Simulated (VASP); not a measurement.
# Mg2CdS3 (P6/mmm) in VASP: a series of runs

Mg2CdS3 is run at these levels: PBE; tasks: single point.

All numbers are computed with VASP 6.6.1; they aren't measurements. Logs are shortened: lines on timing, memory, paths and dates and some standing lists are left out, and cuts for length are marked.

## 1. The cell of the first run

It takes space group P6/mmm (No. 191, hexagonal). The conventional cell has a = 4.773 Å, b = 4.773 Å, c = 9.652 Å, α = 90.00°, β = 90.00°, γ = 120.00°. Mg (site symmetry -6m2) has 9 S at 2.76 to 3.67 Å and 3 Mg at 2.76 Å within 3.7 Å. Within 3.2 Å of Cd (site symmetry 6/mmm) lie 2 S at 2.40 Å. S (site symmetry 6mm) has 1 Cd at 2.40 Å and 1 S at 2.43 Å within 3.2 Å. Within 3.2 Å of S (site symmetry 6/mmm) lie 2 S at 2.43 Å and 6 Mg at 2.76 Å.

The cell was generated, and may not be a known phase.

## 2. Single point, PBE

INCAR reads:

```
SYSTEM = Mg2CdS3
  PREC = Accurate
  ENCUT = 600
  EDIFF = 1E-6
  ISMEAR = 0
  SIGMA = 0.15
  LREAL = .False.
  LASPH = .True.
  NELM = 120
  ALGO = Normal
  ISIF = 2
  LWAVE = .False.
  LCHARG = .False.
  GGA = PE
  NBANDS = 26
  GGA_COMPAT = .False.
```

KPOINTS reads:

```
Automatic mesh
0
Gamma
  3 3 2
  0 0 0
```

POSCAR reads:

```
Mg2CdS3
1.0
    4.7730220667      0.0000000032      0.0000000000
   -2.3865110361      4.1335583610      0.0000000000
    0.0000000000      0.0000000000      9.6518941129
Mg Cd S
2 1 3
Direct
    0.3333333333      0.6666666667      0.0000000000
    0.6666666667      0.3333333333      0.0000000000
    0.0000000000      0.0000000000      0.5000000000
    0.0000000000      0.0000000000      0.7485663400
    0.0000000000      0.0000000000      0.2514336600
    0.0000000000      0.0000000000      0.0000000000
```

Potentials or basis: VASP PAW PBE potentials, release 64 (Mg, Cd, S).

Started as:

```
> cat potpaw_PBE.64/Mg/POTCAR potpaw_PBE.64/Cd/POTCAR potpaw_PBE.64/S/POTCAR > POTCAR
> mpirun -np 1 vasp_std > vasp.out
```

OUTCAR:

```text
SYSTEM = Mg2CdS3
   PREC = Accurate
   ENCUT = 600
   EDIFF = 1E-6
   ISMEAR = 0
   LREAL = .False.
   LASPH = .True.
   NELM = 120
   ISIF = 2
   GGA = PE

 ion  position               nearest neighbor table
   1  0.333  0.667  0.000-   6 2.76   2 2.76   2 2.76   6 2.76   6 2.76   2 2.76
   2  0.667  0.333  0.000-   6 2.76   1 2.76   1 2.76   6 2.76   6 2.76   1 2.76
   3  0.000  0.000  0.500-   4 2.40   5 2.40
   4  0.000  0.000  0.749-   3 2.40   6 2.43
   5  0.000  0.000  0.251-   3 2.40   6 2.43
   6  0.000  0.000  0.000-   4 2.43   5 2.43   1 2.76   2 2.76   2 2.76   1 2.76   2 2.76   1 2.76

  LATTYP: Found a hexagonal cell.
 ALAT       =     4.7730220667
 C/A-ratio  =     2.0221767212

  Lattice vectors:

 A1 = (   4.7730220667,   0.0000000032,   0.0000000000)
 A2 = (  -2.3865110361,   4.1335583610,   0.0000000000)
 A3 = (   0.0000000000,   0.0000000000,   9.6518941129)

Analysis of symmetry for initial positions (statically):
=====================================================================
 Subroutine PRICEL returns:
 Original cell was already a primitive cell.

 Routine SETGRP: Setting up the symmetry group for a
 hexagonal supercell.

 Subroutine GETGRP returns: Found 24 space group operations
 (whereof 24 operations were pure point group operations)
 out of a pool of 24 trial point group operations.

The static configuration has the point symmetry D_6h.

Analysis of symmetry for dynamics (positions and initial velocities):
=====================================================================
 Subroutine PRICEL returns:
 Original cell was already a primitive cell.

 Routine SETGRP: Setting up the symmetry group for a
 hexagonal supercell.

 Subroutine GETGRP returns: Found 24 space group operations
 (whereof 24 operations were pure point group operations)
 out of a pool of 24 trial point group operations.

The dynamic configuration has the point symmetry D_6h.

 Subroutine INISYM returns: Found 24 space group operations
 (whereof 24 operations are pure point group operations),
 and found     1 'primitive' translations

----------------------------------------------------------------------------------------

                                     Primitive cell

  volume of cell :     190.4277

  direct lattice vectors                    reciprocal lattice vectors
     4.773022067  0.000000003  0.000000000     0.209510869  0.120961157  0.000000000
    -2.386511036  4.133558361  0.000000000    -0.000000000  0.241922313  0.000000000
     0.000000000  0.000000000  9.651894113     0.000000000  0.000000000  0.103606607

  length of vectors
     4.773022067  4.773022067  9.651894113     0.241922313  0.241922313  0.103606607

  position of ions in fractional coordinates (direct lattice)
     0.333333333  0.666666667  0.000000000
     0.666666667  0.333333333  0.000000000
     0.000000000  0.000000000  0.500000000
     0.000000000  0.000000000  0.748566340
     0.000000000  0.000000000  0.251433660
     0.000000000  0.000000000  0.000000000

  ion indices of the primitive-cell ions
   primitive index   ion index
                 1           1
                 2           2
                 3           3
                 4           4
                 5           5
                 6           6

----------------------------------------------------------------------------------------

 KPOINTS: Automatic mesh

Automatic generation of k-mesh.
 Grid dimensions read from file:
 generate k-points for:    3    3    2

 Generating k-lattice:

  Cartesian coordinates                     Fractional coordinates (reciprocal lattice)
     0.069836956  0.040320386  0.000000000     0.333333333  0.000000000  0.000000000
    -0.000000000  0.080640771  0.000000000     0.000000000  0.333333333  0.000000000
     0.000000000  0.000000000  0.051803303     0.000000000  0.000000000  0.500000000

  Length of vectors
     0.080640771  0.080640771  0.051803303

  Shift w.r.t. Gamma in fractional coordinates (k-lattice)
     0.000000000  0.000000000  0.000000000

 Subroutine IBZKPT returns following result:
 ===========================================

 Found      6 irreducible k-points:

 Following reciprocal coordinates:
            Coordinates               Weight
  0.000000  0.000000  0.000000      1.000000
  0.333333  0.000000  0.000000      6.000000
  0.333333  0.333333  0.000000      2.000000
  0.000000  0.000000  0.500000      1.000000
  0.333333  0.000000  0.500000      6.000000
  0.333333  0.333333  0.500000      2.000000
   k-points           NKPTS =      6   k-points in BZ     NKDIM =      6   number of bands    NBANDS=     26
   number of dos      NEDOS =    301   number of ions     NIONS =      6
   total plane-waves  NPLWV = 128000
   dimension x,y,z NGX =    40 NGY =   40 NGZ =   80
   dimension x,y,z NGXF=    80 NGYF=   80 NGZF=  160
   ions per type =               2   1   3
   NGX,Y,Z   is equivalent  to a cutoff of  13.93, 13.93, 13.78 a.u.
   NGXF,Y,Z  is equivalent  to a cutoff of  27.86, 27.86, 27.56 a.u.
 SYSTEM =  Mg2CdS3
   PREC   = accura    normal or accurate (medium, high low for compatibility)
   ISTART =      0    job   : 0-new  1-cont  2-samecut
   ICHARG =      2    charge: 1-file 2-atom 10-const
   ISPIN  =      1    spin polarized calculation?
   LNONCOLLINEAR =      F non collinear calculations
   LSORBIT =      F    spin-orbit coupling
   LASPH  =      T    aspherical Exc in radial PAW
   ENCUT  =  600.0 eV  44.10 Ry    6.64 a.u.   9.53  9.53 19.28*2*pi/ulx,y,z
   NELM   =    120;   NELMIN=  2; NELMDL= -5     # of ELM steps
   EDIFF  = 0.1E-05   stopping-criterion for ELM
   LREAL  =      F    real-space projection
   EDIFFG = 0.1E-04   stopping-criterion for IOM
   NSW    =      0    number of steps for IOM
   IBRION =     -1    ionic relax: 0-MD 1-quasi-New 2-CG
   NFREE  =      0    steps in history (QN), initial steepest desc. (CG)
   ISIF   =      2    stress and relaxation
   ISYM   =      2    0-nonsym 1-usesym 2-fastsym
   POTIM  = 0.5000    time-step for ionic-motion
   TEBEG  =    0.0;   TEEND  =   0.0 temperature during run
   PSTRESS=    0.0 pullay stress
   NELECT =      34.0000    total number of electrons
   NUPDOWN=      -1.0000    fix difference up-down
   EMIN   =  10.00;   EMAX   =-10.00  energy-range for DOS
   EFERMI =   0.00;   METHOD = LEGACY
   ISMEAR =     0;   SIGMA  =   0.15  broadening in eV -4-tet -1-fermi 0-gaus
   EFERMI_NEDOS =   21; number of points for ismear=-14 and -15
   IALGO  =     38    algorithm
   IMIX   =      4    mixing-type and parameters
     AMIX     =   0.40;   BMIX     =  1.00
     AMIX_MAG =   1.60;   BMIX_MAG =  1.00
  volume/ion in A,a.u.               =      31.74       214.18
  Fermi-wavevector in a.u.,A,eV,Ry     =   0.921845  1.742034 11.562200  0.849798
  Thomas-Fermi vector in A             =   2.047306
   LORBIT       =      0    0 simple, 1 ext, 2 COOP (PROOUT), +10 PAW based schemes
   GGA     = PE    functional components
   LHFCALC =     F    Hartree Fock is set to
   AEXX    =    0.0000 exact exchange contribution
   IVDW    =     0    specifies the selected vdW correction
   LEPSILON=     F    determine dielectric tensor
   LRPA    =     F    only Hartree local field effects (RPA)
 non-spin polarized calculation
 Gauss-broadening in eV      SIGMA  =   0.15
  energy-cutoff  :      600.00
  volume of cell :      190.43
 maximum number of plane-waves:      6423
 NGX is ok and might be reduce to    40

 number of electron      33.9999999 magnetization

 Free energy of the ion-electron system (eV)
  ---------------------------------------------------
  ext. energy  EPLUGINS =         0.00000000
  ---------------------------------------------------
  free energy    TOTEN  =       -14.88697638 eV

  energy without entropy =      -14.83754175  energy(sigma->0) =      -14.86225906

 E-fermi :   0.3129     XC(G=0):  -7.3975

 val. band max:        0.2654819873   @ k =   0.3333   0.0000   0.5000
 cond. band min:       0.3592609188   @ k =   0.3333   0.3333   0.5000
 fundamental gap:      0.0937789315
 Fermi energy:         0.3128752912

 k-point     1 :       0.0000    0.0000    0.0000
  band No.  band energies     occupation
      1     -13.9366      2.00000
      2     -11.1303      2.00000
      3     -10.7080      2.00000
      4      -7.3877      2.00000
      5      -7.3877      2.00000
      6      -7.2962      2.00000
[... 18 lines left out ...]
     25       6.8829      0.00000
     26       6.8829      0.00000

 k-point     2 :       0.3333    0.0000    0.0000
  band No.  band energies     occupation
      1     -13.8250      2.00000
      2     -11.0753      2.00000
      3     -10.6647      2.00000
      4      -7.4011      2.00000
      5      -7.3909      2.00000
      6      -7.2996      2.00000
[... 18 lines left out ...]
     25       6.2142      0.00000
     26       6.9489      0.00000

 k-point     3 :       0.3333    0.3333    0.0000
  band No.  band energies     occupation
      1     -13.7673      2.00000
      2     -11.0472      2.00000
      3     -10.6426      2.00000
      4      -7.4002      2.00000
      5      -7.4002      2.00000
      6      -7.2832      2.00000
[... 18 lines left out ...]
     25       4.3320      0.00000
     26       7.8801      0.00000

 k-point     4 :       0.0000    0.0000    0.5000
  band No.  band energies     occupation
      1     -13.9234      2.00000
      2     -11.4791      2.00000
      3     -10.1535      2.00000
      4      -7.6921      2.00000
      5      -7.3880      2.00000
      6      -7.3880      2.00000
[... 18 lines left out ...]
     25       6.2459      0.00000
     26       6.2459      0.00000

 k-point     5 :       0.3333    0.0000    0.5000
  band No.  band energies     occupation
      1     -13.8108      2.00000
      2     -11.4319      2.00000
      3     -10.1007      2.00000
      4      -7.6652      2.00000
      5      -7.4021      2.00000
      6      -7.3912      2.00000
[... 18 lines left out ...]
     25       5.8827      0.00000
     26       7.0946      0.00000

 k-point     6 :       0.3333    0.3333    0.5000
  band No.  band energies     occupation
      1     -13.7525      2.00000
      2     -11.4080      2.00000
      3     -10.0735      2.00000
      4      -7.6510      2.00000
      5      -7.4010      2.00000
      6      -7.4010      2.00000
[... 18 lines left out ...]
     25       5.9999      0.00000
     26       8.0277      0.00000

------------------------ aborting loop because EDIFF is reached ----------------------------------------

  FORCE on cell =-STRESS in cart. coord.  units (eV):
  Direction    XX          YY          ZZ          XY          YZ          ZX
  --------------------------------------------------------------------------------------
  -------------------------------------------------------------------------------------
  Total        0.0733889      0.0733889      0.2999445      0.0000000      0.0000000      0.0000000
  in kB        0.6174633      0.6174633      2.5236051      0.0000000      0.0000000      0.0000000
  external PRESSURE =       1.2528439 kB  Pullay stress =       0.0000000 kB

 VOLUME and BASIS-vectors are now :
 -----------------------------------------------------------------------------
  energy-cutoff  :      600.00
  volume of cell :      190.43
      direct lattice vectors                 reciprocal lattice vectors
     4.773022067  0.000000003  0.000000000     0.209510869  0.120961157  0.000000000
    -2.386511036  4.133558361  0.000000000    -0.000000000  0.241922313  0.000000000
     0.000000000  0.000000000  9.651894113     0.000000000  0.000000000  0.103606607

 POSITION                                       TOTAL-FORCE (eV/Angst)
 -----------------------------------------------------------------------------------
     -0.00000      2.75571      0.00000        -0.000000     -0.000000      0.000000
      2.38651      1.37785      0.00000         0.000000     -0.000000      0.000000
      0.00000      0.00000      4.82595        -0.000000     -0.000000      0.000000
      0.00000      0.00000      7.22508        -0.000000      0.000000      0.092664
      0.00000      0.00000      2.42681         0.000000     -0.000000     -0.092664
      0.00000      0.00000      0.00000        -0.000000     -0.000000      0.000000
 -----------------------------------------------------------------------------------
    total drift:                               -0.000000     -0.000000      0.000000

  FREE ENERGIE OF THE ION-ELECTRON SYSTEM (eV)
  ---------------------------------------------------
  free  energy   TOTEN  =       -14.8869763799 eV

  energy  without entropy=      -14.8375417466  energy(sigma->0) =      -14.86225906
```

It took 59 s on 1 thread of Intel Xeon 8481C, shared host; peak memory 0.36 GiB.

What came out:

| Item | Value |
| --- | --- |
| Free energy | -14.8870 eV |
| Pressure | 0.1 GPa |
| Largest force | 0.093 eV/Å |
| Band gap on the k mesh | zero (bands 17 and 18 overlap by 1.66 eV) |

Forces on the atoms (eV/Å):
```
Mg   0.000  0.000  0.000
Mg   0.000  0.000  0.000
Cd   0.000  0.000  0.000
S    0.000  0.000  0.093
S    0.000  0.000 -0.093
S    0.000  0.000  0.000
```

Caveat: the k points lie up to 0.51 Å⁻¹ apart, too coarse for converged energies and pressures of a metal.

## 3. Single point, PBE

This run uses another cell than the first one, of 22.30 Å³/atom.

INCAR reads:

```
SYSTEM = Mg2CdS3
PREC = Accurate
ENCUT = 600
EDIFF = 1E-6
ISMEAR = 0
SIGMA = 0.15
LREAL = .FALSE.
LASPH = .TRUE.
NELM = 120
ALGO = Normal
ISIF = 2
LWAVE = .FALSE.
LCHARG = .FALSE.
GGA = PE
NBANDS = 26
GGA_COMPAT = .FALSE.
```

KPOINTS reads:

```
regular mesh
0
G
  3 3 3
  0 0 0
```

POSCAR reads:

```
Mg2CdS3
1.0
    7.5195095212      0.0000000000      0.0000000000
   -3.7597547606      6.5120862694      0.0000000000
    0.0000000000      0.0000000000      2.7323031247
Mg Cd S
2 1 3
Direct
    0.3333333333      0.6666666667      0.0000000000
    0.6666666667      0.3333333333      0.0000000000
    0.0000000000      0.0000000000      0.0000000000
    0.5000000000      0.0000000000      0.5000000000
    0.5000000000      0.5000000000      0.5000000000
    0.0000000000      0.5000000000      0.5000000000
```

Potentials or basis: VASP PAW PBE potentials, release 64 (Mg, Cd, S).

Started as:

```
> cat potpaw_PBE.64/Mg/POTCAR potpaw_PBE.64/Cd/POTCAR potpaw_PBE.64/S/POTCAR > POTCAR
> mpirun -np 1 vasp_std > vasp.out
```

Wall time 30 s (1 thread of Intel Xeon 8481C, shared host); peak memory 0.28 GiB.

Results (log left out):

```
Free energy            : -20.2323 eV
Pressure               : 0.0 GPa
Band gap on the k mesh : zero (bands 17 and 18 overlap by 1.78 eV)
```

Levels at points of the mesh, in eV from the Fermi level:
```csv
k point,band 15,band 16,band 17,band 18,band 19,band 20
"(0.00, 0.00, 0.00)",-2.73,-0.45,0.95,1.17,1.17,2.91
```

Caveat: the k points lie up to 0.77 Å⁻¹ apart, too coarse for converged energies and pressures of a metal.

[end of part 1 of 2]

The gap in the log of VASP goes by the Fermi energy; the results here count the filled bands.